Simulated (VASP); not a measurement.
Input of a VASP 6.6.1 run:

INCAR

```
SYSTEM = ZnS
  PREC = Accurate
  ENCUT = 400
  EDIFF = 1E-6
  ISMEAR = 0
  SIGMA = 0.01
  LREAL = .FALSE.
  LASPH = .TRUE.
  NELM = 120
  ALGO = Normal
  ISIF = 2
  LWAVE = .FALSE.
  LCHARG = .FALSE.
  GGA = CA
  NBANDS = 46
  GGA_COMPAT = .FALSE.
```

Contents of KPOINTS:

```
regular mesh
0
G
  2 2 1
  0 0 0
```

POSCAR

```
ZnS
1.0
    3.8110000000      0.0000000000      0.0000000000
   -3.8110000000      6.6008456200      0.0000000000
    0.0000000000      0.0000000000      6.2340000000
Zn S
4 4
Direct
    0.3384102402      0.3388232552      0.0128567533
    0.6784343159      0.1569462550      0.5105296760
    0.3441347836      0.8331799161     -0.0000867822
    0.6610322604      0.6606982273      0.5149323067
    0.3406619415      0.3250618365      0.3883766442
    0.6670826635      0.1661962820      0.8861373115
    0.3397726976      0.8338802809      0.3833042990
    0.6677590920      0.6646515087      0.8882017966
```

Potentials or basis: VASP PAW LDA potentials, release 64 (Zn, S).

Launch:

```console
$ cat potpaw_LDA.64/Zn/POTCAR potpaw_LDA.64/S/POTCAR > POTCAR
$ mpirun -np 1 vasp_std > vasp.out
```

Problem. Predict the pressure.

Solution. -3.8 GPa.

Problem. Estimate the largest force.

Solution. 0.423 eV/Å.

Problem. Estimate the band gap on the k mesh.

Solution. 1.93 eV.

Stress tensor (GPa, compression positive):
```
  0.82  -0.19  -0.11
 -0.19  -2.14   0.00
 -0.11   0.00 -10.08
```

Caveat: the k points lie up to 1.01 Å⁻¹ apart, too coarse for converged energies, forces and pressures. Expect the measured gap to be larger: semilocal functionals such as LDA lack the derivative discontinuity.

Cost: the LDA single point behind this (8 atoms in its input) took 42 s (wall time) on one MPI rank of Intel Xeon 8259CL. The host was shared with other jobs.
